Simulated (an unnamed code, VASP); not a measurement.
# Two plane-wave programs on IrRu2

```xyz
6
Lattice="2.7329 0.0000 0.0000 -1.3664 2.3668 0.0000 0.0000 0.0000 13.0289" Properties=species:S:1:pos:R:3 pbc="T T T"
Ru    0.0000    1.5778   11.9539
Ru    0.0000    1.5778    3.2011
Ru    1.3664    0.7889    1.0750
Ru    1.3664    0.7889    9.8277
Ir    0.0000    1.5778    7.6505
Ir    1.3664    0.7889    5.3784
```

Alike in both runs: functional PBE; k mesh 18 × 18 × 4; occupations fermi-dirac, width 0.15 eV; no spin polarisation.

The unnamed code relaxed the structure, and its values are those at the end. VASP's run is a single point on that final structure, the one shown.

```csv
,VASP,unnamed code
version,VASP 6.6.1,unnamed code
potentials or method,"VASP PAW PBE potentials, release 64 (Ru_pv, Ir)","scalar-relativistic, plane waves, PAW"
plane-wave cutoff (eV),520,420
valence electrons in the cell,74,98
```

The unnamed code gave:

| Property | Result |
| --- | --- |
| gap on the k mesh at the Fermi level (eV) | none |
| pressure (GPa) | 0.0 |
| rms of the force components (eV/Å) | 0.000 |

What did VASP give for the same quantities?

gap on the k mesh at the Fermi level (eV): none; pressure (GPa): 0.1; rms of the force components (eV/Å): 0.008.

A gap of «none» marks a metal or a gap that the smearing closes. The functional is the same, so the differences come from potentials, cutoffs and numerics. VASP's potentials hold 74 valence electrons a cell and the unnamed code's 98, so a difference there can come from the potentials and not from the codes.

Spin-orbit coupling is off throughout.

How long it took:

- unnamed code: 5.5 min of wall time on 1 thread of an AMD EPYC (Zen 3), started by `dft run input.yaml --threads 1 --pin off --max-ram 2560MiB --backend cpu --events-out ev --progress --plain --runs-dir out`.

Each time is that of a single run on a shared host, so it is rough. The unnamed code's time covers its whole relaxation, of 6 steps. The unnamed code was a development build. These times show the scale of the cost.
